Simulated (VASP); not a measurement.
# Co (Im-3m) in VASP: single point with r2SCAN

Aim: the single point of Co with r2SCAN.

All numbers are computed with VASP 6.6.1; they aren't measurements. Logs are shortened: lines on timing, memory, paths and dates and some standing lists are left out, and cuts for length are marked.

## 1. The cell of the first run

It takes space group Im-3m (No. 229, cubic). The conventional cell has a = 2.763 Å, b = 2.763 Å, c = 2.763 Å, α = 90.00°, β = 90.00°, γ = 90.00°. Within 3.2 Å of Co (site symmetry m-3m) lie 14 Co at 2.39 to 2.76 Å.

This isn't the form of Co at room conditions, which is hcp.

## 2. Single point, r2SCAN, non-collinear spin, typed start, spin-orbit coupling

Input file POSCAR:

```
Co
1.0
    2.7631482383      0.0000000000      0.0000000000
    0.0000000000      2.7631482383      0.0000000000
    0.0000000000      0.0000000000      2.7631482383
Co
2
Direct
    0.0000000000      0.0000000000      0.0000000000
    0.5000000000      0.5000000000      0.5000000000
```

Input file INCAR.step1:

```
  PREC = Accurate
  ENCUT = 600
  ISMEAR = -1
  SIGMA = 0.05
  LREAL = False
  LASPH = True
  NELM = 200
  MAGMOM = 0 0 -2.01 0 0 -2.01
  LSORBIT = True
  GGA_COMPAT = False
  LMAXMIX = 4
  NBANDS = 30
  GGA = PE
  ALGO = Normal
  EDIFF = 1E-5
  LWAVE = True
  LCHARG = False
  KPAR = 8
```

Input file INCAR.step2:

```
  PREC = Accurate
  ENCUT = 600
  EDIFF = 1E-6
  ISMEAR = -1
  SIGMA = 0.05
  LREAL = False
  LASPH = True
  NELM = 200
  ALGO = Normal
  ISIF = 2
  LWAVE = False
  LCHARG = False
  MAGMOM = 0 0 -2.01 0 0 -2.01
  LORBIT = 11
  LSORBIT = True
  GGA_COMPAT = False
  LORBMOM = True
  LMAXMIX = 4
  METAGGA = R2SCAN
  LMIXTAU = True
  NBANDS = 30
  ISTART = 1
  KPAR = 8
```

Input file KPOINTS:

```
Automatic mesh
0
Gamma
  11 11 11
```

Potentials or basis: VASP PAW PBE potentials, release 64 (Co).

On the command line:

```sh
> cat potpaw_PBE.64/Co/POTCAR > POTCAR
> cp INCAR.step1 INCAR
> mpirun -np 8 vasp_ncl > vasp.out
> cp INCAR.step2 INCAR
> mpirun -np 8 vasp_ncl > vasp.out
```

OUTCAR:

```text
PREC = Accurate
   ENCUT = 600
   EDIFF = 1E-6
   ISMEAR = -1
   LREAL = False
   LASPH = True
   NELM = 200
   ISIF = 2
   LORBIT = 11
   LSORBIT = True
   METAGGA = R2SCAN
   ISTART = 1

 ion  position               nearest neighbor table
   1  0.000  0.000  0.000-   2 2.39   2 2.39   2 2.39   2 2.39   2 2.39   2 2.39   2 2.39   2 2.39

   2  0.500  0.500  0.500-   1 2.39   1 2.39   1 2.39   1 2.39   1 2.39   1 2.39   1 2.39   1 2.39

  LATTYP: Found a simple cubic cell.
 ALAT       =     2.7631482383

  Lattice vectors:

 A1 = (   2.7631482383,   0.0000000000,   0.0000000000)
 A2 = (   0.0000000000,   2.7631482383,   0.0000000000)
 A3 = (   0.0000000000,   0.0000000000,   2.7631482383)

Analysis of symmetry for initial positions (statically):
=====================================================================
 Subroutine PRICEL returns following result:

  LATTYP: Found a body centered cubic cell.
 ALAT       =     2.7631482383
[... 12 lines left out ...]
 Subroutine GETGRP returns: Found 48 space group operations
 (whereof 48 operations were pure point group operations)
 out of a pool of 48 trial point group operations.

The static configuration has the point symmetry O_h .

Analysis of symmetry for dynamics (positions and initial velocities):
=====================================================================
 Subroutine PRICEL returns following result:

  LATTYP: Found a body centered cubic cell.
 ALAT       =     2.7631482383
[... 12 lines left out ...]
 Subroutine GETGRP returns: Found 48 space group operations
 (whereof 48 operations were pure point group operations)
 out of a pool of 48 trial point group operations.

The dynamic configuration has the point symmetry O_h .

Analysis of structural, dynamic, and magnetic symmetry:
=====================================================================
 Subroutine PRICEL returns following result:

  LATTYP: Found a body centered cubic cell.
 ALAT       =     2.7631482383
[... 12 lines left out ...]
 Subroutine GETGRP returns: Found  8 space group operations
 (whereof  8 operations were pure point group operations)
 out of a pool of 48 trial point group operations.

The overall configuration has the point symmetry C_4h.

 Subroutine INISYM returns: Found  8 space group operations
 (whereof  8 operations are pure point group operations),
 and found     2 'primitive' translations

----------------------------------------------------------------------------------------

                                     Primitive cell

  volume of cell :      10.5483

  direct lattice vectors                    reciprocal lattice vectors
[... 961 lines left out ...]
    total drift:                                0.000000     -0.000000     -0.000000

  FREE ENERGIE OF THE ION-ELECTRON SYSTEM (eV)
  ---------------------------------------------------
  free  energy   TOTEN  =       -26.4766683873 eV

  energy  without entropy=      -26.4609619137  energy(sigma->0) =      -26.46881515

 orbital moment (x)

 # of ion     p       d       tot
 ----------------------------------------
  1         0.000  -0.000  -0.000
  2         0.000   0.000   0.000
 ----------------------------------------
            0.000  -0.000  -0.000

 orbital moment (y)

 # of ion     p       d       tot
 ----------------------------------------
  1        -0.000  -0.000  -0.000
  2        -0.000  -0.000  -0.000
 ----------------------------------------
           -0.000  -0.000  -0.000

 orbital moment (z)

 # of ion     p       d       tot
 ----------------------------------------
  1        -0.001  -0.062  -0.063
  2        -0.001  -0.062  -0.063
 ----------------------------------------
           -0.001  -0.125  -0.126

 Spin-Orbit-Coupling matrix elements

 Ion:    1  E_soc:     -0.0133074
 l=   1
     0.0000000    -0.0003644    -0.0003563
    -0.0003644     0.0000000    -0.0003644
    -0.0003563    -0.0003644     0.0000000
 l=   2
     0.0000000    -0.0002534     0.0000000    -0.0002534    -0.0015658
    -0.0002534     0.0000000    -0.0011837    -0.0003291    -0.0003998
     0.0000000    -0.0011837     0.0000000    -0.0011837     0.0000000
    -0.0002534    -0.0003291    -0.0011837     0.0000000    -0.0003998
    -0.0015658    -0.0003998     0.0000000    -0.0003998     0.0000000
 l=   3
     0.0000000     0.0000000     0.0000000     0.0000000     0.0000000     0.0000000     0.0000000
     0.0000000     0.0000000     0.0000000     0.0000000     0.0000000     0.0000000     0.0000000
     0.0000000     0.0000000     0.0000000     0.0000000     0.0000000     0.0000000     0.0000000
     0.0000000     0.0000000     0.0000000     0.0000000     0.0000000     0.0000000     0.0000000
     0.0000000     0.0000000     0.0000000     0.0000000     0.0000000     0.0000000     0.0000000
     0.0000000     0.0000000     0.0000000     0.0000000     0.0000000     0.0000000     0.0000000
     0.0000000     0.0000000     0.0000000     0.0000000     0.0000000     0.0000000     0.0000000

 Ion:    2  E_soc:     -0.0133074
 l=   1
     0.0000000    -0.0003644    -0.0003563
    -0.0003644     0.0000000    -0.0003644
    -0.0003563    -0.0003644     0.0000000
 l=   2
     0.0000000    -0.0002534     0.0000000    -0.0002534    -0.0015658
    -0.0002534     0.0000000    -0.0011837    -0.0003291    -0.0003998
     0.0000000    -0.0011837     0.0000000    -0.0011837     0.0000000
    -0.0002534    -0.0003291    -0.0011837     0.0000000    -0.0003998
    -0.0015658    -0.0003998     0.0000000    -0.0003998     0.0000000
 l=   3
     0.0000000     0.0000000     0.0000000     0.0000000     0.0000000     0.0000000     0.0000000
     0.0000000     0.0000000     0.0000000     0.0000000     0.0000000     0.0000000     0.0000000
     0.0000000     0.0000000     0.0000000     0.0000000     0.0000000     0.0000000     0.0000000
     0.0000000     0.0000000     0.0000000     0.0000000     0.0000000     0.0000000     0.0000000
     0.0000000     0.0000000     0.0000000     0.0000000     0.0000000     0.0000000     0.0000000
     0.0000000     0.0000000     0.0000000     0.0000000     0.0000000     0.0000000     0.0000000
     0.0000000     0.0000000     0.0000000     0.0000000     0.0000000     0.0000000     0.0000000

 total charge

# of ion       s       p       d       tot
------------------------------------------
    1        0.526   0.610   7.209   8.345
    2        0.526   0.610   7.209   8.345
--------------------------------------------------
tot          1.053   1.220  14.417  16.690

 magnetization (x)

# of ion       s       p       d       tot
------------------------------------------
    1        0.000   0.000   0.000   0.000
    2        0.000   0.000   0.000   0.000
--------------------------------------------------
tot          0.000   0.000   0.000   0.000

 magnetization (y)

# of ion       s       p       d       tot
------------------------------------------
    1        0.000  -0.000  -0.000  -0.000
    2        0.000  -0.000  -0.000  -0.000
--------------------------------------------------
tot          0.000  -0.000  -0.000  -0.000

 magnetization (z)

# of ion       s       p       d       tot
------------------------------------------
    1       -0.007   0.063  -2.012  -1.956
    2       -0.007   0.063  -2.012  -1.956
--------------------------------------------------
tot         -0.014   0.125  -4.023  -3.912
```

OUTCAR.step1:

```text
PREC = Accurate
   ENCUT = 600
   ISMEAR = -1
   LREAL = False
   LASPH = True
   NELM = 200
   LSORBIT = True
   GGA = PE
   EDIFF = 1E-5
[... 1103 lines left out ...]
     0.0000000     0.0000000     0.0000000     0.0000000     0.0000000     0.0000000     0.0000000
     0.0000000     0.0000000     0.0000000     0.0000000     0.0000000     0.0000000     0.0000000
     0.0000000     0.0000000     0.0000000     0.0000000     0.0000000     0.0000000     0.0000000
     0.0000000     0.0000000     0.0000000     0.0000000     0.0000000     0.0000000     0.0000000
     0.0000000     0.0000000     0.0000000     0.0000000     0.0000000     0.0000000     0.0000000

=======================================================================

 ========================================================
```

It took 13 min on 8 MPI ranks of Intel Xeon Platinum 8488C (Sapphire Rapids), shared host; peak memory 0.38 GiB.

What came out:

- Free energy: -26.4767 eV
- Pressure: 9.0 GPa
- Net moment: 3.81 μB per cell
- Valence electrons inside the program's atomic spheres: Co 8.35

Stress tensor (GPa, compression positive):
```
9.04 0.00 0.00
0.00 9.04 0.00
0.00 0.00 8.94
```

Moments on the atoms (μB; x, y, z):
```
Co   0.00  0.00 -1.96
Co   0.00  0.00 -1.96
```

Caveat: the cell stands under pressure; the PAW data sets were made with another functional, which shifts forces and pressure a little.
